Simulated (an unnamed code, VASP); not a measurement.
## TiClF in VASP and in the unnamed code

```xyz
3
Lattice="4.1350 0.0000 0.0000 -2.0675 3.5810 0.0000 0.0000 0.0000 3.2530" Properties=species:S:1:pos:R:3 pbc="T T T"
Ti    0.0000    2.3874    1.6265
Cl    0.0000    0.0000    1.6265
F     2.0675    1.1937    0.0000
```

Change from the starting cell: species swapped into the HoAlGa type (P-6m2, No. 187).

Alike in both runs: functional PBE; k mesh 6 × 6 × 6; occupations gaussian, width 0.1 eV; collinear spin.

The unnamed code relaxed the structure, and its values are those at the end. VASP's run is a single point on that final structure, the one shown.

```csv
,VASP,unnamed code
version,VASP 6.6.1,unnamed code
potentials or method,"VASP PAW PBE potentials, release 64 (Ti_sv, Cl, F)","scalar-relativistic, plane waves, PAW"
plane-wave cutoff (eV),520,420
valence electrons in the cell,26,26
```

```csv
,VASP,unnamed code,unnamed code less VASP
gap on the k mesh at the Fermi level (eV),none,none,-
pressure (GPa),-2.1,0.0,+2.16
net moment per atom (μB),0.32,0.64,+0.319
size of the moment on the site where the two differ most (μB),0.78,1.34,+0.565
```

The net moments are unlike, so the other rows may belong to different states. Site moments also hang on the region over which each program counts them. A gap of «none» marks a metal or a gap that the smearing closes.

Run times:

|  | VASP | unnamed code |
| --- | --- | --- |
| wall time | not given | 30 s |
| run on | 1 core | 1 thread |
| processor | Intel Xeon 6975P-C (Granite Rapids) | Intel Xeon at 2.7 GHz |
| launch command | `mpirun -np 1 vasp_std > vasp.out` | `dft run input.yaml --threads 1 --pin off --max-ram 2560MiB --backend cpu --events-out ev --progress --plain --runs-dir out` |

Each time is that of a single run on a host shared with other jobs, which can slow it. The unnamed code's time covers its whole relaxation, of 4 steps. The unnamed code was a development build.
